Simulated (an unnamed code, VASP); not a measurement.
# TePb: VASP beside the unnamed code

File POSCAR:

```
TePb
1.0
    0.0000000000      3.2310000000      3.2310000000
    3.2310000000      0.0000000000      3.2310000000
    3.2310000000      3.2310000000      0.0000000000
Te Pb
1 1
Direct
    0.5000000000      0.5000000000      0.5000000000
    0.0000000000      0.0000000000      0.0000000000
```

INCAR.step1

```
ALGO = Normal
EDIFF = 1E-4
ENCUT = 600
GGA = PE
ISMEAR = 0
LASPH = T
LCHARG = F
LREAL = F
LWAVE = T
NELM = 60
PREC = Accurate
SIGMA = 0.02
```

File INCAR.step2:

```
ALGO = Normal
EDIFF = 1E-6
EDIFFG = -0.005
ENCUT = 600
IBRION = 2
ISIF = 3
ISMEAR = 0
ISTART = 1
LASPH = T
LCHARG = F
LMIXTAU = T
LREAL = F
LWAVE = F
METAGGA = R2SCAN
NELM = 60
NSW = 100
PREC = Accurate
SIGMA = 0.02
```

The input KPOINTS:

```
k-points
0
Gamma
  8 8 8
```

Input for the unnamed code:

```yaml
crystal:
  lattice:
    - [0.0, 3.231, 3.231]
    - [3.231, 0.0, 3.231]
    - [3.231, 3.231, 0.0]
  atoms:
    - { symbol: Te, position: [0.5, 0.5, 0.5] }
    - { symbol: Pb, position: [0.0, 0.0, 0.0] }
basis:
  ecutwfc: 500
kpoints:
  mp_grid: { grid: [8, 8, 8] }
hamiltonian:
  xc: r2scan
scf:
  occupations: { method: gaussian, width: 0.02 }
output:
  forces: true
  stress: true
  eigenvalues: true
relax:
  adjacent_minimum: "off"
  f_tol: 0.005
  max_steps: 80
  cell: { stress_tol: 0.05 }
```

Alike in both runs: task relaxation of cell and atoms; functional r2SCAN; k mesh 8 × 8 × 8; occupations gaussian, width 0.02 eV; no spin polarisation.

|  | VASP | unnamed code |
| --- | --- | --- |
| version | VASP 6.6.1 | unnamed code |
| potentials or method | VASP PAW PBE potentials, release 64 (Te, Pb_d) | scalar-relativistic, plane waves, PAW |
| plane-wave cutoff (eV) | 600 | 500 |
| valence electrons in the cell | 20 | 30 |

The unnamed code gave:

| Property | Result |
| --- | --- |
| gap on the k mesh at the Fermi level, each at its own relaxed structure (eV) | 1.09 |
| relaxed volume (Å³/atom) | 34.91 |
| relaxed length of the cell vector where the two differ most in proportion (Å) | 4.622 |

Task: What did VASP give for the same quantities?

Result: gap on the k mesh at the Fermi level, each at its own relaxed structure (eV): 1.09; relaxed volume (Å³/atom): 34.89; relaxed length of the cell vector where the two differ most in proportion (Å): 4.621.

VASP's potentials were made for PBE, not for r2SCAN. VASP's potentials hold 20 valence electrons a cell and the unnamed code's 30, so a difference there can come from the potentials and not from the codes.

Neither program's run includes spin-orbit coupling.

Run times:

- unnamed code: 23 s of wall time on 1 thread of an Arm Neoverse V2, started by `dft run input.yaml --threads 1 --pin off --max-ram 2560MiB --backend cpu --events-out ev --progress --plain --runs-dir out`.

Each run was timed once on a host shared with other jobs, which can slow it. The unnamed code's time covers its whole relaxation, of 4 steps. The unnamed code was a development build. These times show the scale of the cost.
